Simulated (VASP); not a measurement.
# TaS2 in VASP: single point with revPBE+D3(BJ)

Aim: the single point of TaS2 with revPBE+D3(BJ).

Everything below comes from runs of VASP 6.6.1. Logs are shortened: lines on timing, memory, paths and dates and some standing lists are left out, and cuts for length are marked.

## (1) The cell of the first run

The cell holds a slab with vacuum, 3 atoms: a = 3.259 Å, b = 3.259 Å, c = 21.320 Å, α = 90.00°, β = 90.00°, γ = 120.00°.

## (2) Single point, revPBE+D3(BJ)

INCAR

```
PREC     = Accurate       # precision mode
ENCUT    = 400            # plane-wave cutoff, eV
EDIFF    = 1E-6           # SCF threshold, eV
ISMEAR   = 0              # smearing method
SIGMA    = 0.04           # smearing width, eV
LREAL    = False          # projectors in reciprocal space
LASPH    = True           # aspherical terms in the spheres
NELM     = 120            # most SCF steps
ALGO     = Normal         # electronic algorithm
ISIF     = 2              # what is computed and relaxed
LWAVE    = False          # write WAVECAR
LCHARG   = False          # write CHGCAR
LDIPOL   = True         
IDIPOL   = 3            
DIPOL    = 0.5 0.5 0.431
GGA      = RE             # functional
IVDW     = 12             # dispersion correction
NBANDS   = 18             # bands
GGA_COMPAT= False        
NELMDL   = -8
```

KPOINTS

```
Automatic mesh
0
Gamma
  12 12 1
```

POSCAR

```
TaS2
1.0
    3.2588584372      0.0000000000      0.0000000000
   -1.6294292186      2.8222541939      0.0000000000
    0.0000000000      0.0000000000     21.3200000000
S Ta
2 1
Direct
    0.6666666667      0.3333333333      0.3569253446
    0.6666666667      0.3333333333      0.5055572487
    0.3333333333      0.6666666667      0.4314173804
```

Potentials or basis: VASP PAW PBE potentials, release 64 (S, Ta_pv).

Launch:

```bash
$ cat potpaw_PBE.64/S/POTCAR potpaw_PBE.64/Ta_pv/POTCAR > POTCAR
$ mpirun -np 1 vasp_std > vasp.out
```

OUTCAR:

```text
PREC = Accurate
   ENCUT = 400
   EDIFF = 1E-6
   ISMEAR = 0
   LREAL = False
   LASPH = True
   NELM = 120
   ISIF = 2
   GGA = RE
   IVDW = 12
   NELMDL = -8
 IVDW          = 12

 ion  position               nearest neighbor table
   1  0.667  0.333  0.357-   3 2.46   3 2.46   3 2.46
   2  0.667  0.333  0.506-   3 2.46   3 2.46   3 2.46
   3  0.333  0.667  0.431-   2 2.46   2 2.46   2 2.46   1 2.46   1 2.46   1 2.46

  LATTYP: Found a hexagonal cell.
 ALAT       =     3.2588584372
 C/A-ratio  =     6.5421681889

  Lattice vectors:

 A1 = (   3.2588584372,   0.0000000000,   0.0000000000)
 A2 = (  -1.6294292186,   2.8222541939,   0.0000000000)
 A3 = (   0.0000000000,   0.0000000000,  21.3200000000)

Analysis of symmetry for initial positions (statically):
=====================================================================
 Subroutine PRICEL returns:
 Original cell was already a primitive cell.

 Routine SETGRP: Setting up the symmetry group for a
 hexagonal supercell.

 Subroutine GETGRP returns: Found  6 space group operations
 (whereof  6 operations were pure point group operations)
 out of a pool of 24 trial point group operations.

The static configuration has the point symmetry C_3v.

Analysis of symmetry for dynamics (positions and initial velocities):
=====================================================================
 Subroutine PRICEL returns:
 Original cell was already a primitive cell.

 Routine SETGRP: Setting up the symmetry group for a
 hexagonal supercell.

 Subroutine GETGRP returns: Found  6 space group operations
 (whereof  6 operations were pure point group operations)
 out of a pool of 24 trial point group operations.

The dynamic configuration has the point symmetry C_3v.

 Subroutine INISYM returns: Found  6 space group operations
 (whereof  6 operations are pure point group operations),
 and found     1 'primitive' translations

----------------------------------------------------------------------------------------

                                     Primitive cell

  volume of cell :     196.0870

  direct lattice vectors                    reciprocal lattice vectors
     3.258858437  0.000000000  0.000000000     0.306855919  0.177163347  0.000000000
    -1.629429219  2.822254194  0.000000000     0.000000000  0.354326695  0.000000000
     0.000000000  0.000000000 21.320000000     0.000000000  0.000000000  0.046904315

  length of vectors
     3.258858437  3.258858437 21.320000000     0.354326695  0.354326695  0.046904315

  position of ions in fractional coordinates (direct lattice)
     0.666666667  0.333333333  0.356925345
     0.666666667  0.333333333  0.505557249
     0.333333333  0.666666667  0.431417380

  ion indices of the primitive-cell ions
   primitive index   ion index
                 1           1
                 2           2
                 3           3

----------------------------------------------------------------------------------------

 KPOINTS: Automatic mesh

Automatic generation of k-mesh.
 Grid dimensions read from file:
 generate k-points for:   12   12    1

 Generating k-lattice:

  Cartesian coordinates                     Fractional coordinates (reciprocal lattice)
     0.025571327  0.014763612  0.000000000     0.083333333  0.000000000  0.000000000
     0.000000000  0.029527225  0.000000000     0.000000000  0.083333333  0.000000000
     0.000000000  0.000000000  0.046904315     0.000000000  0.000000000  1.000000000

  Length of vectors
     0.029527225  0.029527225  0.046904315

  Shift w.r.t. Gamma in fractional coordinates (k-lattice)
     0.000000000  0.000000000  0.000000000

 Subroutine IBZKPT returns following result:
 ===========================================

 Found     19 irreducible k-points:

 Following reciprocal coordinates:
            Coordinates               Weight
  0.000000  0.000000  0.000000      1.000000
  0.083333 -0.000000  0.000000      6.000000
  0.166667 -0.000000  0.000000      6.000000
  0.250000 -0.000000  0.000000      6.000000
  0.333333 -0.000000  0.000000      6.000000
  0.416667 -0.000000  0.000000      6.000000
[... 11 lines left out ...]
  0.333333  0.250000  0.000000     12.000000
  0.333333  0.333333  0.000000      2.000000
   k-points           NKPTS =     19   k-points in BZ     NKDIM =     19   number of bands    NBANDS=     18
   number of dos      NEDOS =    301   number of ions     NIONS =      3
   total plane-waves  NPLWV =  80640
   dimension x,y,z NGX =    24 NGY =   24 NGZ =  140
   dimension x,y,z NGXF=    48 NGYF=   48 NGZF=  280
   ions per type =               2   1
   NGX,Y,Z   is equivalent  to a cutoff of  12.24, 12.24, 10.92 a.u.
   NGXF,Y,Z  is equivalent  to a cutoff of  24.49, 24.49, 21.83 a.u.
 SYSTEM =  unknown system
   PREC   = accura    normal or accurate (medium, high low for compatibility)
   ISTART =      0    job   : 0-new  1-cont  2-samecut
   ICHARG =      2    charge: 1-file 2-atom 10-const
   ISPIN  =      1    spin polarized calculation?
   LNONCOLLINEAR =      F non collinear calculations
   LSORBIT =      F    spin-orbit coupling
   LASPH  =      T    aspherical Exc in radial PAW
   ENCUT  =  400.0 eV  29.40 Ry    5.42 a.u.   5.31  5.31 34.77*2*pi/ulx,y,z
   NELM   =    120;   NELMIN=  2; NELMDL= -8     # of ELM steps
   EDIFF  = 0.1E-05   stopping-criterion for ELM
   LREAL  =      F    real-space projection
   EDIFFG = 0.1E-04   stopping-criterion for IOM
   NSW    =      0    number of steps for IOM
   IBRION =     -1    ionic relax: 0-MD 1-quasi-New 2-CG
   NFREE  =      0    steps in history (QN), initial steepest desc. (CG)
   ISIF   =      2    stress and relaxation
   ISYM   =      2    0-nonsym 1-usesym 2-fastsym
   POTIM  = 0.5000    time-step for ionic-motion
   TEBEG  =    0.0;   TEEND  =   0.0 temperature during run
   PSTRESS=    0.0 pullay stress
   NELECT =      23.0000    total number of electrons
   NUPDOWN=      -1.0000    fix difference up-down
   EMIN   =  10.00;   EMAX   =-10.00  energy-range for DOS
   EFERMI =   0.00;   METHOD = LEGACY
   ISMEAR =     0;   SIGMA  =   0.04  broadening in eV -4-tet -1-fermi 0-gaus
   EFERMI_NEDOS =   21; number of points for ismear=-14 and -15
   IALGO  =     38    algorithm
   IMIX   =      4    mixing-type and parameters
     AMIX     =   0.40;   BMIX     =  1.00
     AMIX_MAG =   1.60;   BMIX_MAG =  1.00
  volume/ion in A,a.u.               =      65.36       441.09
  Fermi-wavevector in a.u.,A,eV,Ry     =   0.801373  1.514375  8.737635  0.642198
  Thomas-Fermi vector in A             =   1.908847
   LORBIT       =      0    0 simple, 1 ext, 2 COOP (PROOUT), +10 PAW based schemes
   GGA     = RE    functional components
   LHFCALC =     F    Hartree Fock is set to
   AEXX    =    0.0000 exact exchange contribution
   IVDW    =    12    specifies the selected vdW correction
   LEPSILON=     F    determine dielectric tensor
   LRPA    =     F    only Hartree local field effects (RPA)
 non-spin polarized calculation
 Gauss-broadening in eV      SIGMA  =   0.04
  energy-cutoff  :      400.00
  volume of cell :      196.09
 maximum number of plane-waves:      3597
 NGX is ok and might be reduce to    24
   NGX = 11   NGY = 11   NGZ = 69

 dipolmoment           0.000000      0.000000      0.000994 electrons x Angstroem

 number of electron      23.0000001 magnetization

 dipolmoment           0.000000      0.000000     -0.000906 electrons x Angstroem

 Free energy of the ion-electron system (eV)
  ---------------------------------------------------
  ext. energy  EPLUGINS =         0.00000000
  ---------------------------------------------------
  free energy    TOTEN  =       -22.20158255 eV

  energy without entropy =      -22.19994384  energy(sigma->0) =      -22.20076320

 E-fermi :  -2.6898     XC(G=0):  -3.5217

 val. band max:       -2.7036142431   @ k =   0.2500  -0.0000   0.0000
 cond. band min:      -2.5683368258   @ k =   0.3333   0.1667   0.0000
 fundamental gap:      0.1352774173
 Fermi energy:        -2.6897951785

 k-point     1 :       0.0000    0.0000    0.0000
  band No.  band energies     occupation
      1     -37.0948      2.00000
      2     -36.9369      2.00000
      3     -36.9369      2.00000
      4     -16.8244      2.00000
      5     -15.2754      2.00000
      6      -8.4274      2.00000
[... 10 lines left out ...]
     17       2.3200      0.00000
     18       2.7759      0.00000

 k-point     2 :       0.0833   -0.0000    0.0000
  band No.  band energies     occupation
      1     -37.0899      2.00000
      2     -36.9627      2.00000
      3     -36.9427      2.00000
      4     -16.7178      2.00000
      5     -15.2409      2.00000
      6      -8.2970      2.00000
[... 10 lines left out ...]
     17       2.6624      0.00000
     18       2.9119      0.00000

 k-point     3 :       0.1667   -0.0000    0.0000
  band No.  band energies     occupation
      1     -37.0766      2.00000
      2     -37.0325      2.00000
      3     -36.9587      2.00000
      4     -16.4157      2.00000
      5     -15.1433      2.00000
      6      -7.9430      2.00000
[... 10 lines left out ...]
     17       3.1724      0.00000
     18       3.2997      0.00000

 k-point     4 :       0.2500   -0.0000    0.0000
  band No.  band energies     occupation
      1     -37.1264      2.00000
      2     -37.0583      2.00000
      3     -36.9805      2.00000
      4     -15.9720      2.00000
      5     -15.0009      2.00000
      6      -7.5608      2.00000
[... 270 lines left out ...]
      4     -14.9319      2.00000
      5     -14.6531      2.00000
      6      -7.7486      2.00000
[... 10 lines left out ...]
     17       4.6164      0.00000
     18       5.5166      0.00000

 k-point    18 :       0.3333    0.2500    0.0000
  band No.  band energies     occupation
      1     -37.2453      2.00000
      2     -37.1320      2.00000
      3     -37.0148      2.00000
      4     -14.7120      2.00000
      5     -14.5746      2.00000
      6      -7.7179      2.00000
[... 10 lines left out ...]
     17       4.1803      0.00000
     18       5.4277      0.00000

 k-point    19 :       0.3333    0.3333    0.0000
  band No.  band energies     occupation
      1     -37.2168      2.00000
      2     -37.1761      2.00000
      3     -37.0123      2.00000
      4     -14.6327      2.00000
      5     -14.5409      2.00000
      6      -7.7483      2.00000
[... 10 lines left out ...]
     17       4.4500      0.00000
     18       4.8697      0.00000

------------------------ aborting loop because EDIFF is reached ----------------------------------------

 vacuum level on the upper side and lower side of the slab       (xc-potential included)        -0.246        -0.231

 Edisp (eV)   -1.76426

 E8    (eV) :    -1.2607

  FORCE on cell =-STRESS in cart. coord.  units (eV):
  Direction    XX          YY          ZZ          XY          YZ          ZX
  --------------------------------------------------------------------------------------
  -------------------------------------------------------------------------------------
  Total       1.26025     1.26025     0.05351     0.00000     0.00000     0.00000
  in kB      10.29718    10.29718     0.43722     0.00000     0.00000     0.00000
  external pressure =        7.01 kB  Pullay stress =        0.00 kB

 VOLUME and BASIS-vectors are now :
 -----------------------------------------------------------------------------
  energy-cutoff  :      400.00
  volume of cell :      196.09
      direct lattice vectors                 reciprocal lattice vectors
     3.258858437  0.000000000  0.000000000     0.306855919  0.177163347  0.000000000
    -1.629429219  2.822254194  0.000000000     0.000000000  0.354326695  0.000000000
     0.000000000  0.000000000 21.320000000     0.000000000  0.000000000  0.046904315

 POSITION                                       TOTAL-FORCE (eV/Angst)
 -----------------------------------------------------------------------------------
      1.62943      0.94075      7.60965        -0.000000      0.000000      0.020323
      1.62943      0.94075     10.77848        -0.000000      0.000000      0.074841
     -0.00000      1.88150      9.19782         0.000000     -0.000000     -0.095164
 -----------------------------------------------------------------------------------
    total drift:                               -0.000000      0.000000      0.000724

  FREE ENERGIE OF THE ION-ELECTRON SYSTEM (eV)
  ---------------------------------------------------
  free  energy   TOTEN  =       -23.9658467857 eV

  energy  without entropy=      -23.9642080747  energy(sigma->0) =      -23.96502743

 vacuum level on the upper side and lower side of the slab         2.903         2.917
```

Wall time 2.2 min (1 thread of Intel Xeon 8481C, shared host); peak memory 0.27 GiB.

What came out:

- Free energy: -23.9658 eV
- Largest force: 0.095 eV/Å
- Band gap on the k mesh: zero (an odd number of electrons rules out a gap without spin polarisation)
- Dispersion energy per atom: -0.588 eV

Forces in eV/Å, atoms in the order of the input:
```
S    0.000  0.000  0.020
S    0.000  0.000  0.075
Ta   0.000  0.000 -0.095
```

Caveat: the PAW data sets were made with another functional, which shifts forces and pressure a little; spin-orbit coupling is left out, which moves the levels of the heavy elements; an odd number of electrons without spin polarisation forces a metal; a magnetic or distorted state may lie lower.

The gap in the log of VASP goes by the Fermi energy; the results here count the filled bands.